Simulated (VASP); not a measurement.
# AlGa3As4 (Pmm2) in VASP: a series of runs

Runs on AlGa3As4. Level: PBE. Tasks: single point.

Program: VASP 6.6.1. These are calculated values, not measurements. Logs are shortened: lines on timing, memory, paths and dates and some standing lists are left out, and cuts for length are marked.

### Step 1. The cell of the first run

Symmetry: Pmm2, No. 25, orthorhombic system. The conventional cell has a = 4.013 Å, b = 8.021 Å, c = 5.664 Å, α = 90.00°, β = 90.00°, γ = 90.00°. Within 3.2 Å of Al (site symmetry mm2) lie 4 As at 2.45 to 2.46 Å. Within 3.2 Å of As (site symmetry mm2) lie 2 Al at 2.45 Å and 2 Ga at 2.46 Å. As (site symmetry m) has 3 Ga at 2.45 to 2.46 Å and 1 Al at 2.46 Å within 3.2 Å. As (site symmetry mm2) has 4 Ga at 2.45 to 2.46 Å within 3.2 Å. Ga (site symmetry m) has 4 As at 2.45 to 2.46 Å within 3.2 Å. Ga (site symmetry mm2) has 4 As at 2.45 to 2.46 Å within 3.2 Å.

### Step 2. Single point, PBE

The input, INCAR:

```
  PREC = Accurate
  ENCUT = 520
  EDIFF = 1E-6
  ISMEAR = -1
  SIGMA = 0.02
  LREAL = F
  LASPH = T
  NELM = 80
  ALGO = Normal
  ISIF = 2
  LWAVE = F
  LCHARG = F
  GGA = PE
  NBANDS = 41
```

The input, KPOINTS:

```
Automatic mesh
0
Gamma
  6 4 4
```

The input, POSCAR:

```
AlGa3As4
1.0
    4.0125823665      0.0000000000      0.0000000000
    0.0000000000      8.0207499128      0.0000000000
    0.0000000000      0.0000000000      5.6643204785
Al As Ga
1 4 3
Direct
    0.0000000000      0.0000000000      0.0009493480
    0.5000000000      0.0000000000      0.2499443653
    0.0000000000      0.2498761077      0.7502315702
    0.5000000000      0.5000000000      0.2492562344
    0.0000000000      0.7501238923      0.7502315702
    0.5000000000      0.2505425162      0.5000422020
    0.0000000000      0.5000000000     -0.0006974922
    0.5000000000      0.7494574838      0.5000422020
```

Potentials or basis: VASP PAW PBE potentials, release 64 (Al, As, Ga_d).

The run is started by

```console
$ cat potpaw_PBE.64/Al/POTCAR potpaw_PBE.64/As/POTCAR potpaw_PBE.64/Ga_d/POTCAR > POTCAR
$ mpirun -np 1 vasp_std > vasp.out
```

OUTCAR:

```text
PREC = Accurate
   ENCUT = 520
   EDIFF = 1E-6
   ISMEAR = -1
   LREAL = F
   LASPH = T
   NELM = 80
   ISIF = 2
   GGA = PE

 ion  position               nearest neighbor table
   1  0.000  0.000  0.001-   2 2.45   2 2.45   5 2.46   3 2.46
   2  0.500  0.000  0.250-   1 2.45   1 2.45   8 2.46   6 2.46
   3  0.000  0.250  0.750-   7 2.45   6 2.46   6 2.46   1 2.46
   4  0.500  0.500  0.249-   6 2.45   8 2.45   7 2.46   7 2.46
   5  0.000  0.750  0.750-   7 2.45   8 2.46   8 2.46   1 2.46
   6  0.500  0.251  0.500-   4 2.45   3 2.46   3 2.46   2 2.46
   7  0.000  0.500  0.999-   3 2.45   5 2.45   4 2.46   4 2.46
   8  0.500  0.749  0.500-   4 2.45   5 2.46   5 2.46   2 2.46

  LATTYP: Found a simple orthorhombic cell.
 ALAT       =     4.0125823665
 B/A-ratio  =     1.4116396777
 C/A-ratio  =     1.9988997559

  Lattice vectors:

 A1 = (  -4.0125823665,   0.0000000000,   0.0000000000)
 A2 = (   0.0000000000,   0.0000000000,   5.6643204785)
 A3 = (   0.0000000000,   8.0207499128,   0.0000000000)

Analysis of symmetry for initial positions (statically):
=====================================================================
 Subroutine PRICEL returns:
 Original cell was already a primitive cell.

 Routine SETGRP: Setting up the symmetry group for a
 simple orthorhombic supercell.

 Subroutine GETGRP returns: Found  4 space group operations
 (whereof  4 operations were pure point group operations)
 out of a pool of  8 trial point group operations.

The static configuration has the point symmetry C_2v.

Analysis of symmetry for dynamics (positions and initial velocities):
=====================================================================
 Subroutine PRICEL returns:
 Original cell was already a primitive cell.

 Routine SETGRP: Setting up the symmetry group for a
 simple orthorhombic supercell.

 Subroutine GETGRP returns: Found  4 space group operations
 (whereof  4 operations were pure point group operations)
 out of a pool of  8 trial point group operations.

The dynamic configuration has the point symmetry C_2v.

 Subroutine INISYM returns: Found  4 space group operations
 (whereof  4 operations are pure point group operations),
 and found     1 'primitive' translations

----------------------------------------------------------------------------------------

[... 107 lines left out ...]
   NSW    =      0    number of steps for IOM
   IBRION =     -1    ionic relax: 0-MD 1-quasi-New 2-CG
   NFREE  =      0    steps in history (QN), initial steepest desc. (CG)
   ISIF   =      2    stress and relaxation
   ISYM   =      2    0-nonsym 1-usesym 2-fastsym
   POTIM  = 0.5000    time-step for ionic-motion
   TEBEG  =    0.0;   TEEND  =   0.0 temperature during run
   PSTRESS=    0.0 pullay stress
   NELECT =      62.0000    total number of electrons
   NUPDOWN=      -1.0000    fix difference up-down
   EMIN   =  10.00;   EMAX   =-10.00  energy-range for DOS
   EFERMI =   0.00;   METHOD = LEGACY
   ISMEAR =    -1;   SIGMA  =   0.02  broadening in eV -4-tet -1-fermi 0-gaus
   EFERMI_NEDOS =   21; number of points for ismear=-14 and -15
   IALGO  =     38    algorithm
   IMIX   =      4    mixing-type and parameters
     AMIX     =   0.40;   BMIX     =  1.00
     AMIX_MAG =   1.60;   BMIX_MAG =  1.00
  volume/ion in A,a.u.               =      22.79       153.78
  Fermi-wavevector in a.u.,A,eV,Ry     =   1.142729  2.159444 17.766881  1.305829
  Thomas-Fermi vector in A             =   2.279426
   LORBIT       =      0    0 simple, 1 ext, 2 COOP (PROOUT), +10 PAW based schemes
   GGA     = PE    functional components
   LHFCALC =     F    Hartree Fock is set to
   AEXX    =    0.0000 exact exchange contribution
   IVDW    =     0    specifies the selected vdW correction
   LEPSILON=     F    determine dielectric tensor
   LRPA    =     F    only Hartree local field effects (RPA)
 non-spin polarized calculation
  energy-cutoff  :      520.00
  volume of cell :      182.30
 maximum number of plane-waves:      4934
 NGX is ok and might be reduce to    30
   NGX = 15   NGY = 29   NGZ = 21

 number of electron      62.0000020 magnetization

 Free energy of the ion-electron system (eV)
  ---------------------------------------------------
  ext. energy  EPLUGINS =         0.00000000
  ---------------------------------------------------
  free energy    TOTEN  =       -34.11900127 eV

  energy without entropy =      -34.11900127  energy(sigma->0) =      -34.11900127

 E-fermi :   4.2781     XC(G=0):  -9.4171

 val. band max:        3.8478778623   @ k =   0.0000   0.0000   0.0000
 cond. band min:       4.6568132896   @ k =   0.0000   0.0000   0.0000
 fundamental gap:      0.8089354273
 Fermi energy:         4.2781002662

 k-point     1 :       0.0000    0.0000    0.0000
  band No.  band energies     occupation
      1     -10.9343      2.00000
      2     -10.8923      2.00000
      3     -10.8870      2.00000
      4     -10.8364      2.00000
      5     -10.8347      2.00000
      6     -10.8295      2.00000
[... 1045 lines left out ...]
     40      10.0021      0.00000
     41      10.0128      0.00000

 [... further k-points ...]

------------------------ aborting loop because EDIFF is reached ----------------------------------------

  FORCE on cell =-STRESS in cart. coord.  units (eV):
  Direction    XX          YY          ZZ          XY          YZ          ZX
  --------------------------------------------------------------------------------------
  -------------------------------------------------------------------------------------
  Total        3.1236586      3.0909410      3.0667971      0.0000000      0.0000000      0.0000000
  in kB       27.4528474     27.1653021     26.9531097      0.0000000      0.0000000      0.0000000
  external PRESSURE =      27.1904198 kB  Pullay stress =       0.0000000 kB

 VOLUME and BASIS-vectors are now :
 -----------------------------------------------------------------------------
  energy-cutoff  :      520.00
  volume of cell :      182.30
      direct lattice vectors                 reciprocal lattice vectors
     4.012582367  0.000000000  0.000000000     0.249216068  0.000000000  0.000000000
     0.000000000  8.020749913  0.000000000     0.000000000  0.124676621  0.000000000
     0.000000000  0.000000000  5.664320478     0.000000000  0.000000000  0.176543683

 POSITION                                       TOTAL-FORCE (eV/Angst)
 -----------------------------------------------------------------------------------
      0.00000      0.00000      0.00538        -0.000000     -0.000000     -0.008537
      2.00629      0.00000      1.41576        -0.000000     -0.000000     -0.058275
      0.00000      2.00419      4.24955        -0.000000     -0.052220      0.028555
      2.00629      4.01037      1.41187        -0.000000     -0.000000     -0.003350
      0.00000      6.01656      4.24955        -0.000000      0.052220      0.028555
      2.00629      2.00954      2.83240         0.000000     -0.004573      0.001620
      0.00000      4.01037      5.66037        -0.000000     -0.000000      0.009812
      2.00629      6.01121      2.83240        -0.000000      0.004573      0.001620
 -----------------------------------------------------------------------------------
    total drift:                                0.000000      0.000000      0.000091

  FREE ENERGIE OF THE ION-ELECTRON SYSTEM (eV)
  ---------------------------------------------------
  free  energy   TOTEN  =       -34.1190012706 eV

  energy  without entropy=      -34.1190012706  energy(sigma->0) =      -34.11900127
```

stdout:

```text
POSCAR found type information on POSCAR AlAsGa
 POSCAR found :  3 types and       8 ions
 scaLAPACK will be used
 LDA part: xc-table for (Slater+PW92), standard interpolation
 POSCAR, INCAR and KPOINTS ok, starting setup
 FFT: planning ... GRIDC
 FFT: planning ... GRID_SOFT
 FFT: planning ... GRID
 WAVECAR not read
 entering main loop
```

Run time: 1.8 min. Hardware: 1 thread of Intel Xeon 6975P-C (Granite Rapids), shared host; peak memory 0.4 GiB.

What came out:

```
Free energy            : -34.1190 eV
Pressure               : 2.7 GPa
Largest force          : 0.060 eV/Å
Band gap on the k mesh : 0.81 eV, direct
```

Forces in eV/Å, atoms in the order of the input:
```
Al   0.000  0.000 -0.009
As   0.000  0.000 -0.058
As   0.000 -0.052  0.029
As   0.000  0.000 -0.003
As   0.000  0.052  0.029
Ga   0.000 -0.005  0.002
Ga   0.000  0.000  0.010
Ga   0.000  0.005  0.002
```

Levels at points of the mesh, in eV from the valence-band top:
| k point | band 29 | band 30 | band 31 | band 32 | band 33 | band 34 |
| --- | --- | --- | --- | --- | --- | --- |
| (0.00, 0.00, 0.00) | -0.01 | 0.00 | 0.00 | 0.81 | 1.47 | 1.81 |
| (0.50, 0.00, 0.00) | -2.52 | -1.15 | -1.12 | 1.47 | 1.47 | 1.58 |
| (0.00, 0.50, 0.00) | -1.22 | -0.33 | -0.18 | 1.95 | 2.06 | 2.35 |
| (0.50, 0.50, 0.00) | -2.35 | -2.34 | -2.31 | 2.58 | 2.63 | 2.63 |
| (0.00, 0.00, 0.50) | -1.07 | -1.03 | -1.02 | 1.03 | 1.38 | 2.01 |
| (0.50, 0.00, 0.50) | -1.06 | -1.03 | -1.02 | 1.03 | 1.48 | 4.50 |
| (0.00, 0.50, 0.50) | -1.33 | -1.31 | -1.28 | 2.24 | 2.27 | 2.35 |
| (0.50, 0.50, 0.50) | -1.84 | -1.79 | -1.78 | 2.94 | 3.10 | 3.12 |

### Step 3. Single point, PBE

This run uses another cell than the first one, of 23.65 Å³/atom, 1.038 times its volume.

The input, INCAR:

```
PREC = Accurate
ENCUT = 520
EDIFF = 1E-6
ISMEAR = -1
SIGMA = 0.02
LREAL = F
LASPH = T
NELM = 100
ALGO = Normal
ISIF = 2
LWAVE = F
LCHARG = T
GGA = PE
LELF = T
LVHAR = T
NBANDS = 41
```

KPOINTS is that of step 2.

The input, POSCAR:

```
AlGa3As4
1.0
    4.0634929332      0.0000000000      0.0000000000
    0.0000000000      8.1216928911      0.0000000000
    0.0000000000      0.0000000000      5.7329422083
Al As Ga
1 4 3
Direct
    0.0000000000      0.0000000000      0.0007493483
    0.5000000000      0.0000000000      0.2484710381
    0.0000000000      0.2492726751      0.7506776818
    0.5000000000      0.5000000000      0.2497904025
    0.0000000000      0.7507273249      0.7506776818
    0.5000000000      0.2500316559      0.5000598816
    0.0000000000      0.5000000000     -0.0004859157
    0.5000000000      0.7499683441      0.5000598816
```

Potentials or basis: VASP PAW PBE potentials, release 64 (Al, As, Ga_d).

The run is started by

```console
$ cat potpaw_PBE.64/Al/POTCAR potpaw_PBE.64/As/POTCAR potpaw_PBE.64/Ga_d/POTCAR > POTCAR
$ mpirun -np 1 vasp_std > vasp.out
```

Wall time 1.9 min (1 thread of Intel Xeon 6975P-C (Granite Rapids), shared host); peak memory 0.41 GiB.

It converged, with:

```yaml
Free_energy: -34.1800 eV
Pressure: 0.2 GPa
Largest_force: 0.003 eV/Å
Band_gap_on_the_k_mesh: 0.54 eV, direct
```

Forces on the atoms (eV/Å):
```
Al   0.000  0.000  0.000
As   0.000  0.000 -0.003
As   0.000 -0.003  0.000
As   0.000  0.000 -0.002
As   0.000  0.003  0.000
Ga   0.000  0.000  0.001
Ga   0.000  0.000  0.002
Ga   0.000  0.000  0.001
```

Levels at points of the mesh, in eV from the valence-band top:
```
           k point  band 29  band 30  band 31  band 32  band 33  band 34
(0.00, 0.00, 0.00)    -0.01     0.00     0.00     0.54     1.54     1.81
(0.50, 0.00, 0.00)    -2.40    -1.10    -1.06     1.54     1.54     1.58
(0.00, 0.50, 0.00)    -1.15    -0.32    -0.17     1.95     2.08     2.17
(0.50, 0.50, 0.00)    -2.23    -2.22    -2.21     2.59     2.60     2.63
(0.00, 0.00, 0.50)    -1.01    -0.98    -0.97     0.92     1.28     2.02
(0.50, 0.00, 0.50)    -1.01    -0.97    -0.97     0.92     1.37     4.49
(0.00, 0.50, 0.50)    -1.26    -1.24    -1.23     2.13     2.16     2.23
(0.50, 0.50, 0.50)    -1.75    -1.70    -1.69     2.83     2.98     3.00
```
